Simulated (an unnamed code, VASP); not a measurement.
**Two plane-wave programs on NbP2**

```
CELL_PARAMETERS angstrom
6.45046 0.00000 0.00000
0.00000 6.45046 0.00000
0.00000 0.00000 2.97642
ATOMIC_POSITIONS crystal
Nb 0.50000 0.50000 0.00000
Nb 0.00000 0.00000 0.50000
P 0.75000 0.25000 0.25000
P 0.25000 0.75000 0.25000
P 0.25000 0.25000 0.75000
P 0.75000 0.75000 0.75000
```

Alike in both runs: functional PBE; k mesh 4 × 4 × 4; occupations gaussian, width 0.1 eV; no spin polarisation.

The unnamed code relaxed the structure, and its values are those at the end. VASP's run is a single point on that final structure, the one shown.

|  | VASP | unnamed code |
| --- | --- | --- |
| version | VASP 6.6.1 | unnamed code |
| potentials or method | VASP PAW PBE potentials, release 64 (Nb_sv, P), cutoff 520 eV | scalar-relativistic, plane waves, PAW |
| valence electrons in the cell | 46 | 46 |

```tsv
	VASP	unnamed code	unnamed code less VASP
gap on the k mesh at the Fermi level (eV)	none	none	-
pressure (GPa)	-0.5	-0.3	+0.21
```

A gap of «none» marks a metal or a gap that the smearing closes. With one functional, cell and mesh, what is left measures potentials, basis and numerics.

The k mesh is coarse, so the values compare programs but aren't converged.

Cost of the runs:

- unnamed code: 40 s of wall time on 1 thread of an Intel Xeon Platinum 8488C (Sapphire Rapids), started by `dft run input.yaml --threads 1 --pin off --max-ram 2560MiB --backend cpu --events-out ev --progress --plain --runs-dir out`.

Each run was timed once on a shared host, so it is rough. The unnamed code's time covers its whole relaxation, of 14 steps. The unnamed code was a development build.
